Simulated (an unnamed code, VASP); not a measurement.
## WS2: VASP beside the unnamed code

```
W S
1.0
     3.18110    0.00000    0.00000
    -1.59055    2.75491    0.00000
     0.00000    0.00000   16.95074
W S
1 2
Direct
  0.33333 0.66667 0.00000
  0.66667 0.33333 0.90802
  0.66667 0.33333 0.09198
```

Alike in both runs: task single point; functional r2SCAN; k mesh 12 × 12 × 2; occupations gaussian, width 0.05 eV; no spin polarisation.

```csv
,VASP,unnamed code
version,VASP 6.6.1,unnamed code
potentials or method,"VASP PAW PBE potentials, release 64 (W_sv, S)","scalar-relativistic, plane waves, PAW"
plane-wave cutoff (eV),520,500
valence electrons in the cell,26,26
```

```csv
,VASP,unnamed code,unnamed code less VASP
gap on the k mesh at the Fermi level (eV),1.91,1.90,-0.015
least direct gap on the mesh (eV),1.93,1.92,-0.004
rms of the force components (eV/Å),0.010,0.000,-0.0099
```

VASP's potentials were made for PBE, not for r2SCAN. Atom by atom the forces differ by 0.010 eV/Å (rms over components). The unnamed code's warnings: xc potential rough in thin density.

Neither program's run includes spin-orbit coupling.

How long it took:

|  | VASP | unnamed code |
| --- | --- | --- |
| wall time | not given | 6.5 s |
| run on | 1 core | 2 threads |
| processor | Intel Xeon Platinum 8559C (Emerald Rapids) | Intel Xeon 6975P-C (Granite Rapids) |
| launch command | `mpirun -np 1 vasp_std > vasp.out` | `dft run input.yaml --threads 2 --pin off --max-ram 5120MiB --backend cpu --events-out ev --progress --plain --runs-dir out` |

Each run was timed once on a shared host, so it is rough. A time includes anything else that the run computed. The unnamed code was a development build. These times show the scale of the cost.
